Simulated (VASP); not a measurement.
# ZrC (Fm-3m) in VASP: single point with PBE+D3(BJ)

Aim: the single point of ZrC with PBE+D3(BJ).

All numbers are computed with VASP 6.6.1; they aren't measurements. Logs are shortened: lines on timing, memory, paths and dates and some standing lists are left out, and cuts for length are marked.

### Step 1. The cell of the first run

Symmetry: Fm-3m, No. 225, cubic system. The conventional cell has a = 4.673 Å, b = 4.673 Å, c = 4.673 Å, α = 90.00°, β = 90.00°, γ = 90.00°. Zr (site symmetry m-3m) has 6 C at 2.34 Å within 3.1 Å. Within 3.1 Å of C (site symmetry m-3m) lie 6 Zr at 2.34 Å.

### Step 2. Single point, PBE+D3(BJ)

The input, POSCAR:

```
ZrC
1.0
    0.0000000000      2.3366045870      2.3366045870
    2.3366045870      0.0000000000      2.3366045870
    2.3366045870      2.3366045870      0.0000000000
Zr C
1 1
Direct
    0.0000000000      0.0000000000      0.0000000000
    0.5000000000      0.5000000000      0.5000000000
```

The input, INCAR.step1:

```
PREC     = Accurate       # precision mode
ENCUT    = 520            # plane-wave cutoff, eV
EDIFF    = 1E-6           # SCF threshold, eV
ISMEAR   = 0              # smearing method
SIGMA    = 0.1            # smearing width, eV
LREAL    = F              # projectors in reciprocal space
LASPH    = T              # aspherical terms in the spheres
NELM     = 120            # most SCF steps
ALGO     = Normal         # electronic algorithm
ISIF     = 2              # what is computed and relaxed
LWAVE    = F              # write WAVECAR
LCHARG   = T              # write CHGCAR
LMAXMIX  = 4              # l up to which the mixer works
GGA      = PE             # functional
IVDW     = 12             # dispersion correction
NBANDS   = 15             # bands
GGA_COMPAT= F            
NEDOS    = 2001           # points of the DOS
LORBIT   = 11             # projections on sites
```

The input, KPOINTS.step1:

```
regular mesh
0
Gamma
  16 16 16
```

The input, INCAR.step2:

```
PREC     = Accurate       # precision mode
ENCUT    = 520            # plane-wave cutoff, eV
EDIFF    = 1E-6           # SCF threshold, eV
ISMEAR   = -5             # smearing method
SIGMA    = 0.1            # smearing width, eV
LREAL    = F              # projectors in reciprocal space
LASPH    = T              # aspherical terms in the spheres
NELM     = 120            # most SCF steps
ALGO     = Normal         # electronic algorithm
ISIF     = 2              # what is computed and relaxed
LWAVE    = F              # write WAVECAR
LCHARG   = F              # write CHGCAR
LMAXMIX  = 4              # l up to which the mixer works
GGA      = PE             # functional
IVDW     = 12             # dispersion correction
LORBIT   = 10             # projections on sites
NEDOS    = 1001           # points of the DOS
ICHARG   = 11             # starting density
GGA_COMPAT= F
```

The input, KPOINTS.step2:

```
regular mesh
0
Gamma
  24 24 24
```

Potentials or basis: VASP PAW PBE potentials, release 64 (Zr_sv, C).

Started as:

```bash
$ cat potpaw_PBE.64/Zr_sv/POTCAR potpaw_PBE.64/C/POTCAR > POTCAR
$ cp INCAR.step1 INCAR
$ cp KPOINTS.step1 KPOINTS
$ mpirun -np 1 vasp_std > vasp.out
$ cp INCAR.step2 INCAR
$ cp KPOINTS.step2 KPOINTS
$ mpirun -np 1 vasp_std > vasp.out
```

OUTCAR:

```text
PREC = Accurate
   ENCUT = 520
   EDIFF = 1E-6
   ISMEAR = -5
   LREAL = F
   LASPH = T
   NELM = 120
   ISIF = 2
   GGA = PE
   IVDW = 12
   LORBIT = 10
   ICHARG = 11
 IVDW          = 12

 ion  position               nearest neighbor table
   1  0.000  0.000  0.000-   2 2.34   2 2.34   2 2.34   2 2.34   2 2.34   2 2.34
   2  0.500  0.500  0.500-   1 2.34   1 2.34   1 2.34   1 2.34   1 2.34   1 2.34

  LATTYP: Found a face centered cubic cell.
 ALAT       =     4.6732091740

  Lattice vectors:

 A1 = (   0.0000000000,   2.3366045870,   2.3366045870)
 A2 = (   2.3366045870,   0.0000000000,   2.3366045870)
 A3 = (   2.3366045870,   2.3366045870,   0.0000000000)

Analysis of symmetry for initial positions (statically):
=====================================================================
 Subroutine PRICEL returns:
 Original cell was already a primitive cell.

 Routine SETGRP: Setting up the symmetry group for a
 face centered cubic supercell.

 Subroutine GETGRP returns: Found 48 space group operations
 (whereof 48 operations were pure point group operations)
 out of a pool of 48 trial point group operations.

The static configuration has the point symmetry O_h .

Analysis of symmetry for dynamics (positions and initial velocities):
=====================================================================
 Subroutine PRICEL returns:
 Original cell was already a primitive cell.

 Routine SETGRP: Setting up the symmetry group for a
 face centered cubic supercell.

 Subroutine GETGRP returns: Found 48 space group operations
 (whereof 48 operations were pure point group operations)
 out of a pool of 48 trial point group operations.

The dynamic configuration has the point symmetry O_h .

 Subroutine INISYM returns: Found 48 space group operations
 (whereof 48 operations are pure point group operations),
 and found     1 'primitive' translations

----------------------------------------------------------------------------------------

                                     Primitive cell

  volume of cell :      25.5144

  direct lattice vectors                    reciprocal lattice vectors
     0.000000000  2.336604587  2.336604587    -0.213985714  0.213985714  0.213985714
[... 100 lines left out ...]
   NUPDOWN=      -1.0000    fix difference up-down
   EMIN   =  10.00;   EMAX   =-10.00  energy-range for DOS
   EFERMI =   0.00;   METHOD = LEGACY
   ISMEAR =    -5;   SIGMA  =   0.10  broadening in eV -4-tet -1-fermi 0-gaus
   EFERMI_NEDOS =   21; number of points for ismear=-14 and -15
   IALGO  =     38    algorithm
   IMIX   =      4    mixing-type and parameters
     AMIX     =   0.40;   BMIX     =  1.00
     AMIX_MAG =   1.60;   BMIX_MAG =  1.00
  volume/ion in A,a.u.               =      12.76        86.09
  Fermi-wavevector in a.u.,A,eV,Ry     =   1.401263  2.648003 26.715550  1.963538
  Thomas-Fermi vector in A             =   2.524141
   LORBIT       =     10    0 simple, 1 ext, 2 COOP (PROOUT), +10 PAW based schemes
   GGA     = PE    functional components
   LHFCALC =     F    Hartree Fock is set to
   AEXX    =    0.0000 exact exchange contribution
   IVDW    =    12    specifies the selected vdW correction
   LEPSILON=     F    determine dielectric tensor
   LRPA    =     F    only Hartree local field effects (RPA)
 non-spin polarized calculation
 Fermi weights with tetrahedron method with Bloechl corrections
  energy-cutoff  :      520.00
  volume of cell :       25.51
 maximum number of plane-waves:       701
 NGX is ok and might be reduce to    28

 number of electron      16.0000000 magnetization

 Free energy of the ion-electron system (eV)
  ---------------------------------------------------
  ext. energy  EPLUGINS =         0.00000000
  ---------------------------------------------------
  free energy    TOTEN  =       -19.45114161 eV

  energy without entropy =      -19.45114161  energy(sigma->0) =      -19.45114161

 E-fermi :   9.8365     XC(G=0): -12.2196

 val. band max:        9.9407279788   @ k =  -0.0417   0.0417   0.0000
 cond. band min:       9.8617695903   @ k =   0.4583   0.4583   0.0000
 fundamental gap:     -0.0789583884
 Fermi energy:         9.8364976908

 k-point     1 :       0.0000    0.0000    0.0000
  band No.  band energies     occupation
      1     -38.2227      2.00000
      2     -15.9213      2.00000
      3     -15.9213      2.00000
      4     -15.9213      2.00000
      5      -1.5533      2.00000
      6      10.7534      0.00000
      7      10.7534      0.00000
      8      10.7534      0.00000
      9      10.9151      0.00000
     10      10.9151      0.00000
     11      10.9151      0.00000
     12      12.6780      0.00000
[... 331 lines left out ...]
 k-point    24 :       0.4583    0.0417    0.0000
  band No.  band energies     occupation
      1     -38.1151      2.00000
      2     -16.7994      2.00000
      3     -16.0092      2.00000
      4     -16.0086      2.00000
      5       1.4086      2.00000
      6       4.6861      2.00000
      7       6.8792      2.00000
      8       6.9407      2.00000
      9      13.9463      0.00000
     10      14.3662      0.00000
     11      14.8702      0.00000
     12      17.0950      0.00000

 [... further k-points ...]

------------------------ aborting loop because EDIFF is reached ----------------------------------------

 Edisp (eV)   -0.81405

 E8    (eV) :    -0.3765

  FORCE on cell =-STRESS in cart. coord.  units (eV):
  Direction    XX          YY          ZZ          XY          YZ          ZX
  --------------------------------------------------------------------------------------
  -------------------------------------------------------------------------------------
  Total       0.03128     0.03128     0.03128    -0.00000    -0.00000    -0.00000
  in kB       1.96435     1.96435     1.96435    -0.00000    -0.00000    -0.00000
  external pressure =        1.96 kB  Pullay stress =        0.00 kB

 VOLUME and BASIS-vectors are now :
 -----------------------------------------------------------------------------
  energy-cutoff  :      520.00
  volume of cell :       25.51
      direct lattice vectors                 reciprocal lattice vectors
     0.000000000  2.336604587  2.336604587    -0.213985714  0.213985714  0.213985714
     2.336604587  0.000000000  2.336604587     0.213985714 -0.213985714  0.213985714
     2.336604587  2.336604587  0.000000000     0.213985714  0.213985714 -0.213985714

 POSITION                                       TOTAL-FORCE (eV/Angst)
 -----------------------------------------------------------------------------------
      0.00000      0.00000      0.00000         0.000000     -0.000000      0.000000
      2.33660      2.33660      2.33660        -0.000000      0.000000     -0.000000
 -----------------------------------------------------------------------------------
    total drift:                                0.000000      0.000000      0.000000

  FREE ENERGIE OF THE ION-ELECTRON SYSTEM (eV)
  ---------------------------------------------------
  free  energy   TOTEN  =       -20.2651957938 eV

  energy  without entropy=      -20.2651957938  energy(sigma->0) =      -20.26519579

 total charge

# of ion       s       p       d       tot
------------------------------------------
    1        2.178   6.047   1.650   9.875
    2        0.889   1.485   0.000   2.373
--------------------------------------------------
tot          3.067   7.532   1.650  12.249
```

OUTCAR.step1:

```text
PREC = Accurate
   ENCUT = 520
   EDIFF = 1E-6
   ISMEAR = 0
   LREAL = F
   LASPH = T
[... 664 lines left out ...]
    total drift:                                0.000000      0.000000      0.000000

  FREE ENERGIE OF THE ION-ELECTRON SYSTEM (eV)
  ---------------------------------------------------
  free  energy   TOTEN  =       -20.2655308744 eV

  energy  without entropy=      -20.2637213252  energy(sigma->0) =      -20.26462610

 total charge

# of ion       s       p       d       tot
------------------------------------------
    1        2.178   6.047   1.651   9.876
    2        0.889   1.484   0.000   2.373
--------------------------------------------------
tot          3.067   7.531   1.651  12.249
```

It took 2.5 min on 1 thread of Intel Xeon Platinum 8375C at 2.90GHz (Ice Lake), shared host; peak memory 0.27 GiB.

What came out:

* Valence electrons inside the program's atomic spheres: Zr 9.88; C 2.37
* Dispersion energy per atom: -0.407 eV

Caveat: tetrahedron occupations give inexact forces and stress in metals.
